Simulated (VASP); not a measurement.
# Cd3HgTe4 (P-43m) in VASP: further runs

Runs on Cd3HgTe4. Level: PBE. Tasks: single point.

Program: VASP 6.6.1. These are calculated values, not measurements. Logs are shortened: lines on timing, memory, paths and dates and some standing lists are left out, and cuts for length are marked.

### Step 1. The cell of the first run

It takes space group P-43m (No. 215, cubic). The conventional cell has a = 6.561 Å, b = 6.561 Å, c = 6.561 Å, α = 90.00°, β = 90.00°, γ = 90.00°. Within 3.7 Å of Cd (site symmetry -42m) lie 4 Te at 2.84 Å. Within 3.7 Å of Te (site symmetry 3m) lie 3 Cd at 2.84 Å and 1 Hg at 2.85 Å. Within 3.8 Å of Hg (site symmetry -43m) lie 4 Te at 2.85 Å.

### Step 2. Single point, PBE (volume changed by -3%)

File INCAR:

```
SYSTEM = Cd3HgTe4
PREC = Accurate
ENCUT = 520
EDIFF = 1E-6
ISMEAR = 0
SIGMA = 0.01
LREAL = .FALSE.
LASPH = .TRUE.
NELM = 80
ALGO = Normal
ISIF = 2
LWAVE = .FALSE.
LCHARG = .FALSE.
GGA = PE
NBANDS = 46
```

File KPOINTS:

```
regular mesh
0
G
  4 4 4
  0 0 0
```

File POSCAR:

```
Cd3HgTe4
1.0
    6.5608677449      0.0000000000      0.0000000000
    0.0000000000      6.5608677449      0.0000000000
    0.0000000000      0.0000000000      6.5608677449
Cd Te Hg
3 4 1
Direct
    0.5000000000      0.0000000000      0.0000000000
    0.0000000000      0.5000000000      0.0000000000
    0.0000000000      0.0000000000      0.5000000000
    0.7509754704      0.2490245296      0.2490245296
    0.2490245296      0.7509754704      0.2490245296
    0.2490245296      0.2490245296      0.7509754704
    0.7509754704      0.7509754704      0.7509754704
    0.5000000000      0.5000000000      0.5000000000
```

Potentials or basis: VASP PAW PBE potentials, release 64 (Cd, Te, Hg).

Started as:

```bash
> cat potpaw_PBE.64/Cd/POTCAR potpaw_PBE.64/Te/POTCAR potpaw_PBE.64/Hg/POTCAR > POTCAR
> mpirun -np 1 vasp_std > vasp.out
```

OUTCAR:

```text
SYSTEM = Cd3HgTe4
   PREC = Accurate
   ENCUT = 520
   EDIFF = 1E-6
   ISMEAR = 0
   LREAL = .FALSE.
   LASPH = .TRUE.
   NELM = 80
   ISIF = 2
   GGA = PE

 ion  position               nearest neighbor table
   1  0.500  0.000  0.000-   4 2.84   5 2.84   6 2.84   7 2.84
   2  0.000  0.500  0.000-   4 2.84   5 2.84   6 2.84   7 2.84
   3  0.000  0.000  0.500-   4 2.84   5 2.84   6 2.84   7 2.84
   4  0.751  0.249  0.249-   1 2.84   2 2.84   3 2.84   8 2.85
   5  0.249  0.751  0.249-   1 2.84   2 2.84   3 2.84   8 2.85
   6  0.249  0.249  0.751-   1 2.84   2 2.84   3 2.84   8 2.85
   7  0.751  0.751  0.751-   1 2.84   2 2.84   3 2.84   8 2.85
   8  0.500  0.500  0.500-   4 2.85   5 2.85   6 2.85   7 2.85

  LATTYP: Found a simple cubic cell.
 ALAT       =     6.5608677449

  Lattice vectors:

 A1 = (   6.5608677449,   0.0000000000,   0.0000000000)
 A2 = (   0.0000000000,   6.5608677449,   0.0000000000)
 A3 = (   0.0000000000,   0.0000000000,   6.5608677449)

Analysis of symmetry for initial positions (statically):
=====================================================================
 Subroutine PRICEL returns:
 Original cell was already a primitive cell.

 Routine SETGRP: Setting up the symmetry group for a
 simple cubic supercell.

 Subroutine GETGRP returns: Found 24 space group operations
 (whereof 24 operations were pure point group operations)
 out of a pool of 48 trial point group operations.

The static configuration has the point symmetry T_d .

Analysis of symmetry for dynamics (positions and initial velocities):
=====================================================================
 Subroutine PRICEL returns:
 Original cell was already a primitive cell.

 Routine SETGRP: Setting up the symmetry group for a
 simple cubic supercell.

 Subroutine GETGRP returns: Found 24 space group operations
 (whereof 24 operations were pure point group operations)
 out of a pool of 48 trial point group operations.

The dynamic configuration has the point symmetry T_d .

 Subroutine INISYM returns: Found 24 space group operations
 (whereof 24 operations are pure point group operations),
 and found     1 'primitive' translations

----------------------------------------------------------------------------------------

                                     Primitive cell

  volume of cell :     282.4125

  direct lattice vectors                    reciprocal lattice vectors
     6.560867745  0.000000000  0.000000000     0.152418863  0.000000000  0.000000000
     0.000000000  6.560867745  0.000000000     0.000000000  0.152418863  0.000000000
     0.000000000  0.000000000  6.560867745     0.000000000  0.000000000  0.152418863

  length of vectors
     6.560867745  6.560867745  6.560867745     0.152418863  0.152418863  0.152418863

  position of ions in fractional coordinates (direct lattice)
     0.500000000  0.000000000  0.000000000
     0.000000000  0.500000000  0.000000000
     0.000000000  0.000000000  0.500000000
     0.750975470  0.249024530  0.249024530
     0.249024530  0.750975470  0.249024530
     0.249024530  0.249024530  0.750975470
     0.750975470  0.750975470  0.750975470
     0.500000000  0.500000000  0.500000000

  ion indices of the primitive-cell ions
   primitive index   ion index
                 1           1
                 2           2
                 3           3
                 4           4
                 5           5
                 6           6
                 7           7
                 8           8

----------------------------------------------------------------------------------------

 KPOINTS: regular mesh

Automatic generation of k-mesh.
 Grid dimensions read from file:
 generate k-points for:    4    4    4

 Generating k-lattice:

  Cartesian coordinates                     Fractional coordinates (reciprocal lattice)
     0.038104716  0.000000000  0.000000000     0.250000000  0.000000000  0.000000000
     0.000000000  0.038104716  0.000000000     0.000000000  0.250000000  0.000000000
     0.000000000  0.000000000  0.038104716     0.000000000  0.000000000  0.250000000

  Length of vectors
     0.038104716  0.038104716  0.038104716

  Shift w.r.t. Gamma in fractional coordinates (k-lattice)
     0.000000000  0.000000000  0.000000000

 Subroutine IBZKPT returns following result:
 ===========================================

 Found     10 irreducible k-points:

 Following reciprocal coordinates:
            Coordinates               Weight
  0.000000  0.000000  0.000000      1.000000
  0.250000  0.000000  0.000000      6.000000
  0.500000  0.000000  0.000000      3.000000
  0.250000  0.250000  0.000000     12.000000
  0.500000  0.250000  0.000000     12.000000
  0.500000  0.500000  0.000000      3.000000
  0.250000  0.250000  0.250000      8.000000
  0.500000  0.250000  0.250000     12.000000
  0.500000  0.500000  0.250000      6.000000
  0.500000  0.500000  0.500000      1.000000
   k-points           NKPTS =     10   k-points in BZ     NKDIM =     10   number of bands    NBANDS=     46
   number of dos      NEDOS =    301   number of ions     NIONS =      8
   total plane-waves  NPLWV = 125000
   dimension x,y,z NGX =    50 NGY =   50 NGZ =   50
   dimension x,y,z NGXF=   100 NGYF=  100 NGZF=  100
   ions per type =               3   4   1
   NGX,Y,Z   is equivalent  to a cutoff of  12.67, 12.67, 12.67 a.u.
   NGXF,Y,Z  is equivalent  to a cutoff of  25.34, 25.34, 25.34 a.u.
 SYSTEM =  Cd3HgTe4
   PREC   = accura    normal or accurate (medium, high low for compatibility)
   ISTART =      0    job   : 0-new  1-cont  2-samecut
   ICHARG =      2    charge: 1-file 2-atom 10-const
   ISPIN  =      1    spin polarized calculation?
   LNONCOLLINEAR =      F non collinear calculations
   LSORBIT =      F    spin-orbit coupling
   LASPH  =      T    aspherical Exc in radial PAW
   ENCUT  =  520.0 eV  38.22 Ry    6.18 a.u.  12.20 12.20 12.20*2*pi/ulx,y,z
   NELM   =     80;   NELMIN=  2; NELMDL= -5     # of ELM steps
   EDIFF  = 0.1E-05   stopping-criterion for ELM
   LREAL  =      F    real-space projection
   EDIFFG = 0.1E-04   stopping-criterion for IOM
   NSW    =      0    number of steps for IOM
   IBRION =     -1    ionic relax: 0-MD 1-quasi-New 2-CG
   NFREE  =      0    steps in history (QN), initial steepest desc. (CG)
   ISIF   =      2    stress and relaxation
   ISYM   =      2    0-nonsym 1-usesym 2-fastsym
   POTIM  = 0.5000    time-step for ionic-motion
   TEBEG  =    0.0;   TEEND  =   0.0 temperature during run
   PSTRESS=    0.0 pullay stress
   NELECT =      72.0000    total number of electrons
   NUPDOWN=      -1.0000    fix difference up-down
   EMIN   =  10.00;   EMAX   =-10.00  energy-range for DOS
   EFERMI =   0.00;   METHOD = LEGACY
   ISMEAR =     0;   SIGMA  =   0.01  broadening in eV -4-tet -1-fermi 0-gaus
   EFERMI_NEDOS =   21; number of points for ismear=-14 and -15
   IALGO  =     38    algorithm
   IMIX   =      4    mixing-type and parameters
     AMIX     =   0.40;   BMIX     =  1.00
     AMIX_MAG =   1.60;   BMIX_MAG =  1.00
  volume/ion in A,a.u.               =      35.30       238.23
  Fermi-wavevector in a.u.,A,eV,Ry     =   1.038065  1.961658 14.661340  1.077578
  Thomas-Fermi vector in A             =   2.172532
   LORBIT       =      0    0 simple, 1 ext, 2 COOP (PROOUT), +10 PAW based schemes
   GGA     = PE    functional components
   LHFCALC =     F    Hartree Fock is set to
   AEXX    =    0.0000 exact exchange contribution
   IVDW    =     0    specifies the selected vdW correction
   LEPSILON=     F    determine dielectric tensor
   LRPA    =     F    only Hartree local field effects (RPA)
 non-spin polarized calculation
 Gauss-broadening in eV      SIGMA  =   0.01
  energy-cutoff  :      520.00
  volume of cell :      282.41
 maximum number of plane-waves:      7664
 NGX is ok and might be reduce to    50
   NGX = 25   NGY = 25   NGZ = 25

 number of electron      72.0000040 magnetization

 Free energy of the ion-electron system (eV)
  ---------------------------------------------------
  ext. energy  EPLUGINS =         0.00000000
  ---------------------------------------------------
  free energy    TOTEN  =       -18.02304499 eV

  energy without entropy =      -18.02304499  energy(sigma->0) =      -18.02304499

 E-fermi :   2.2620     XC(G=0):  -8.4516

 val. band max:        2.1731399496   @ k =   0.0000   0.0000   0.0000
 cond. band min:       2.4327966911   @ k =   0.0000   0.0000   0.0000
 fundamental gap:      0.2596567416
 Fermi energy:         2.2619580999

 k-point     1 :       0.0000    0.0000    0.0000
  band No.  band energies     occupation
      1      -8.9727      2.00000
      2      -8.4423      2.00000
      3      -8.4423      2.00000
      4      -8.4423      2.00000
      5      -6.0569      2.00000
      6      -6.0569      2.00000
[... 38 lines left out ...]
     45       6.7208      0.00000
     46       6.7208      0.00000

 k-point     2 :       0.2500    0.0000    0.0000
  band No.  band energies     occupation
      1      -8.8960      2.00000
      2      -8.5176      2.00000
      3      -8.4430      2.00000
      4      -8.4430      2.00000
      5      -6.0473      2.00000
      6      -6.0473      2.00000
[... 38 lines left out ...]
     45       7.2658      0.00000
     46       7.2658      0.00000

 k-point     3 :       0.5000    0.0000    0.0000
  band No.  band energies     occupation
      1      -8.7316      2.00000
      2      -8.6809      2.00000
      3      -8.4437      2.00000
      4      -8.4437      2.00000
      5      -6.0286      2.00000
      6      -6.0286      2.00000
[... 332 lines left out ...]
     45       7.5280      0.00000
     46       7.6011      0.00000

 k-point    10 :       0.5000    0.5000    0.5000
  band No.  band energies     occupation
      1      -8.6125      2.00000
      2      -8.5547      2.00000
      3      -8.5547      2.00000
      4      -8.5547      2.00000
      5      -6.0429      2.00000
      6      -6.0429      2.00000
[... 38 lines left out ...]
     45       7.3487      0.00000
     46       7.3488      0.00000

------------------------ aborting loop because EDIFF is reached ----------------------------------------

  FORCE on cell =-STRESS in cart. coord.  units (eV):
  Direction    XX          YY          ZZ          XY          YZ          ZX
  --------------------------------------------------------------------------------------
  -------------------------------------------------------------------------------------
  Total        2.1457968      2.1457968      2.1457968     -0.0000000      0.0000000      0.0000000
  in kB       12.1734965     12.1734965     12.1734965     -0.0000000      0.0000000      0.0000000
  external PRESSURE =      12.1734965 kB  Pullay stress =       0.0000000 kB

 VOLUME and BASIS-vectors are now :
 -----------------------------------------------------------------------------
  energy-cutoff  :      520.00
  volume of cell :      282.41
      direct lattice vectors                 reciprocal lattice vectors
     6.560867745  0.000000000  0.000000000     0.152418863  0.000000000  0.000000000
     0.000000000  6.560867745  0.000000000     0.000000000  0.152418863  0.000000000
     0.000000000  0.000000000  6.560867745     0.000000000  0.000000000  0.152418863

 POSITION                                       TOTAL-FORCE (eV/Angst)
 -----------------------------------------------------------------------------------
      3.28043      0.00000      0.00000         0.000000      0.000000      0.000000
      0.00000      3.28043      0.00000         0.000000      0.000000      0.000000
      0.00000      0.00000      3.28043         0.000000      0.000000     -0.000000
      4.92705      1.63382      1.63382        -0.003636      0.003636      0.003636
      1.63382      4.92705      1.63382         0.003636     -0.003636      0.003636
      1.63382      1.63382      4.92705         0.003636      0.003636     -0.003636
      4.92705      4.92705      4.92705        -0.003636     -0.003636     -0.003636
      3.28043      3.28043      3.28043        -0.000000      0.000000      0.000000
 -----------------------------------------------------------------------------------
    total drift:                               -0.000000     -0.000000     -0.000000

  FREE ENERGIE OF THE ION-ELECTRON SYSTEM (eV)
  ---------------------------------------------------
  free  energy   TOTEN  =       -18.0230449896 eV

  energy  without entropy=      -18.0230449896  energy(sigma->0) =      -18.02304499
```

Run time: 89 s. Hardware: 1 thread of Intel Xeon Platinum 8559C (Emerald Rapids), shared host; peak memory 0.41 GiB.

What came out:

| Quantity | Value |
| --- | --- |
| Free energy | -18.0230 eV |
| Pressure | 1.2 GPa |
| Largest force | 0.006 eV/Å |
| Band gap on the k mesh | 0.26 eV, direct |

Forces on the atoms (eV/Å):
```
Cd   0.000  0.000  0.000
Cd   0.000  0.000  0.000
Cd   0.000  0.000  0.000
Te  -0.004  0.004  0.004
Te   0.004 -0.004  0.004
Te   0.004  0.004 -0.004
Te  -0.004 -0.004 -0.004
Hg   0.000  0.000  0.000
```

Caveat: the cell differs from its parent crystal (volume changed by -3%); spin-orbit coupling is left out, which moves the levels of the heavy elements.

### Step 3. Single point, PBE

This run uses another cell than the first one, of 36.39 Å³/atom, 1.031 times its volume.

File INCAR:

```
  PREC = Accurate
  ENCUT = 520
  EDIFF = 1E-6
  ISMEAR = 0
  SIGMA = 0.01
  LREAL = F
  LASPH = T
  NELM = 100
  ALGO = Normal
  ISIF = 2
  LWAVE = F
  LCHARG = T
  GGA = PE
  LELF = T
  LVHAR = T
  NBANDS = 46
```

File KPOINTS:

```
Automatic mesh
0
Gamma
  4 4 4
```

Changes to POSCAR since step 2:

```diff
@@ -2,5 +2,5 @@
 1.0
-    6.5608677449      0.0000000000      0.0000000000
-    0.0000000000      6.5608677449      0.0000000000
-    0.0000000000      0.0000000000      6.5608677449
+    6.6278199992      0.0000000000      0.0000000000
+    0.0000000000      6.6278199992      0.0000000000
+    0.0000000000      0.0000000000      6.6278199992
 Cd Te Hg
```

Potentials or basis: VASP PAW PBE potentials, release 64 (Cd, Te, Hg).

Started as:

```bash
> cat potpaw_PBE.64/Cd/POTCAR potpaw_PBE.64/Te/POTCAR potpaw_PBE.64/Hg/POTCAR > POTCAR
> mpirun -np 1 vasp_std > vasp.out
```

It took 84 s on 1 thread of Intel Xeon Platinum 8559C (Emerald Rapids), shared host; peak memory 0.41 GiB.

The run converged. Its results:

```yaml
Free_energy: -18.0575 eV
Pressure: 0.1 GPa
Largest_force: 0.007 eV/Å
Band_gap_on_the_k_mesh: 0.18 eV, direct
```

Forces in eV/Å, atoms in the order of the input:
```
Cd   0.000  0.000  0.000
Cd   0.000  0.000  0.000
Cd   0.000  0.000  0.000
Te  -0.004  0.004  0.004
Te   0.004 -0.004  0.004
Te   0.004  0.004 -0.004
Te  -0.004 -0.004 -0.004
Hg   0.000  0.000  0.000
```

Levels at points of the mesh, in eV from the valence-band top:
| k point | band 34 | band 35 | band 36 | band 37 | band 38 | band 39 |
| --- | --- | --- | --- | --- | --- | --- |
| (0.00, 0.00, 0.00) | 0.00 | 0.00 | 0.00 | 0.18 | 2.10 | 2.69 |
| (0.50, 0.00, 0.00) | -1.05 | -0.94 | -0.94 | 2.27 | 2.72 | 3.31 |
| (0.50, 0.50, 0.00) | -0.75 | -0.70 | -0.70 | 2.23 | 2.90 | 2.90 |
| (0.50, 0.50, 0.50) | -0.63 | -0.63 | -0.63 | 0.89 | 1.69 | 1.69 |

Caveat: spin-orbit coupling is left out, which moves the levels of the heavy elements.

### Step 4. Single point, PBE (volume changed by +3%)

File INCAR:

```
PREC     = Accurate       # precision mode
ENCUT    = 520            # plane-wave cutoff, eV
EDIFF    = 1E-6           # SCF threshold, eV
ISMEAR   = 0              # smearing method
SIGMA    = 0.01           # smearing width, eV
LREAL    = False          # projectors in reciprocal space
LASPH    = True           # aspherical terms in the spheres
NELM     = 60             # most SCF steps
ALGO     = Normal         # electronic algorithm
ISIF     = 2              # what is computed and relaxed
LWAVE    = False          # write WAVECAR
LCHARG   = False          # write CHGCAR
GGA      = PE             # functional
NBANDS   = 46             # bands
```

KPOINTS is that of step 3.

Changes to POSCAR since step 3:

```diff
@@ -2,5 +2,5 @@
 1.0
-    6.6278199992      0.0000000000      0.0000000000
-    0.0000000000      6.6278199992      0.0000000000
-    0.0000000000      0.0000000000      6.6278199992
+    6.6934462474      0.0000000000      0.0000000000
+    0.0000000000      6.6934462474      0.0000000000
+    0.0000000000      0.0000000000      6.6934462474
 Cd Te Hg
```

Started as:

```bash
> cat potpaw_PBE.64/Cd/POTCAR potpaw_PBE.64/Te/POTCAR potpaw_PBE.64/Hg/POTCAR > POTCAR
> mpirun -np 1 vasp_std > vasp.out
```

It took 83 s on 1 thread of Intel Xeon Platinum 8559C (Emerald Rapids), shared host; peak memory 0.41 GiB.

Results (log left out):

| Item | Value |
| --- | --- |
| Free energy | -18.0342 eV |
| Pressure | -0.9 GPa |
| Largest force | 0.006 eV/Å |
| Band gap on the k mesh | 0.10 eV, direct |

Forces on the atoms (eV/Å):
```
Cd   0.000  0.000  0.000
Cd   0.000  0.000  0.000
Cd   0.000  0.000  0.000
Te  -0.003  0.003  0.003
Te   0.003 -0.003  0.003
Te   0.003  0.003 -0.003
Te  -0.003 -0.003 -0.003
Hg   0.000  0.000  0.000
```

Levels at points of the mesh, in eV from the valence-band top:
```tsv
k point	band 34	band 35	band 36	band 37	band 38	band 39
(0.00, 0.00, 0.00)	0.00	0.00	0.00	0.10	2.09	2.68
(0.50, 0.00, 0.00)	-1.00	-0.88	-0.88	2.20	2.65	3.34
(0.50, 0.50, 0.00)	-0.71	-0.66	-0.66	2.16	2.83	2.83
(0.50, 0.50, 0.50)	-0.59	-0.59	-0.59	0.87	1.66	1.66
```

Caveat: the cell differs from its parent crystal (volume changed by +3%); spin-orbit coupling is left out, which moves the levels of the heavy elements.

### Step 5. Single point, PBE (volume changed by +6%)

File INCAR:

```
PREC = Accurate ; ENCUT = 520
EDIFF = 1E-6 ; ISMEAR = 0
SIGMA = 0.01 ; LREAL = F
LASPH = T ; NELM = 80
ALGO = Normal ; ISIF = 2
LWAVE = F ; LCHARG = F
GGA = PE ; NBANDS = 46
```

File KPOINTS:

```
regular mesh
0
Gamma
  4 4 4
```

Changes to POSCAR since step 4:

```diff
@@ -2,5 +2,5 @@
 1.0
-    6.6934462474      0.0000000000      0.0000000000
-    0.0000000000      6.6934462474      0.0000000000
-    0.0000000000      0.0000000000      6.6934462474
+    6.7578102559      0.0000000000      0.0000000000
+    0.0000000000      6.7578102559      0.0000000000
+    0.0000000000      0.0000000000      6.7578102559
 Cd Te Hg
```

Started as:

```bash
> cat potpaw_PBE.64/Cd/POTCAR potpaw_PBE.64/Te/POTCAR potpaw_PBE.64/Hg/POTCAR > POTCAR
> mpirun -np 1 vasp_std > vasp.out
```

It took 74 s on 1 thread of Intel Xeon Platinum 8559C (Emerald Rapids), shared host; peak memory 0.41 GiB.

The run converged. Its results:

```yaml
Free_energy: -17.9627 eV
Pressure: -1.7 GPa
Largest_force: 0.003 eV/Å
Band_gap_on_the_k_mesh: 0.03 eV, direct
```

Forces on the atoms (eV/Å):
```
Cd   0.000  0.000  0.000
Cd   0.000  0.000  0.000
Cd   0.000  0.000  0.000
Te  -0.002  0.002  0.002
Te   0.002 -0.002  0.002
Te   0.002  0.002 -0.002
Te  -0.002 -0.002 -0.002
Hg   0.000  0.000  0.000
```

Levels at points of the mesh, in eV from the valence-band top:
| k point | band 34 | band 35 | band 36 | band 37 | band 38 | band 39 |
| --- | --- | --- | --- | --- | --- | --- |
| (0.00, 0.00, 0.00) | 0.00 | 0.00 | 0.00 | 0.03 | 2.08 | 2.67 |
| (0.50, 0.00, 0.00) | -0.94 | -0.83 | -0.83 | 2.13 | 2.57 | 3.37 |
| (0.50, 0.50, 0.00) | -0.67 | -0.62 | -0.62 | 2.10 | 2.77 | 2.77 |
| (0.50, 0.50, 0.50) | -0.56 | -0.56 | -0.56 | 0.85 | 1.63 | 1.63 |

Caveat: the cell differs from its parent crystal (volume changed by +6%); spin-orbit coupling is left out, which moves the levels of the heavy elements.

### Step 6. The runs side by side

| cell | gap on the mesh (eV) | pressure (GPa) | largest force (eV/Å) |
| --- | --- | --- | --- |
| a = 6.561 Å, 8 atoms | 0.26 | 1.2 | 0.01 |
| a = 6.628 Å, 8 atoms | 0.18 | 0.1 | 0.01 |
| a = 6.693 Å, 8 atoms | 0.10 | -0.9 | 0.01 |
| a = 6.758 Å, 8 atoms | 0.03 | -1.7 | - |

Alike in all rows: task single point; level PBE; potentials or basis VASP PAW PBE potentials, release 64 (Cd, Te, Hg); no spin polarisation; k mesh 4 × 4 × 4; cutoff (eV) 520; smearing gaussian 0.01 eV.

Caveats: spin-orbit coupling is left out, which moves the levels of the heavy elements.

Total energies depend on the potentials used, so only differences within one code and one set of settings carry meaning.
